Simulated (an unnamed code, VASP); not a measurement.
## Two plane-wave programs on EuBi

```
Eu Bi
1.0
     0.00000    3.71381    3.71381
     3.71381    0.00000    3.71381
     3.71381    3.71381    0.00000
Eu Bi
1 1
Direct
  0.00000 0.00000 0.00000
  0.25000 0.25000 0.25000
```

Alike in both runs: task single point; functional PBE; k mesh 8 × 8 × 8; occupations gaussian, width 0.05 eV; collinear spin.

|  | VASP | unnamed code |
| --- | --- | --- |
| version | VASP 6.6.1 | unnamed code |
| potentials or method | VASP PAW PBE potentials, release 64 (Eu, Bi_d) | scalar-relativistic, plane waves, PAW |
| plane-wave cutoff (eV) | 520 | 420 |
| valence electrons in the cell | 32 | 32 |

|  | VASP | unnamed code | unnamed code less VASP |
| --- | --- | --- | --- |
| gap on the k mesh at the Fermi level (eV) | none | none | - |
| pressure (GPa) | -0.2 | 0.0 | +0.13 |
| net moment per atom (μB) | 3.00 | 3.00 | 0.000 |
| size of the moment on the site where the two differ most (μB) | 6.43 | 6.62 | +0.188 |

Site moments also hang on the region over which each program counts them. A gap of «none» marks a metal or a gap that the smearing closes. The unnamed code's warnings: given moment on shells.

Neither program's run includes spin-orbit coupling.

Cost of the runs:

- unnamed code: 11 s of wall time on 2 threads of an AMD EPYC 7R43 (Zen 3), started by `dft run input.yaml --threads 2 --pin off --max-ram 2662MiB --backend cpu --events-out ev --progress --plain --runs-dir out`.

Each run was timed once on a host shared with other jobs, which can slow it. A run may also have computed things that aren't shown. The unnamed code was a development build.
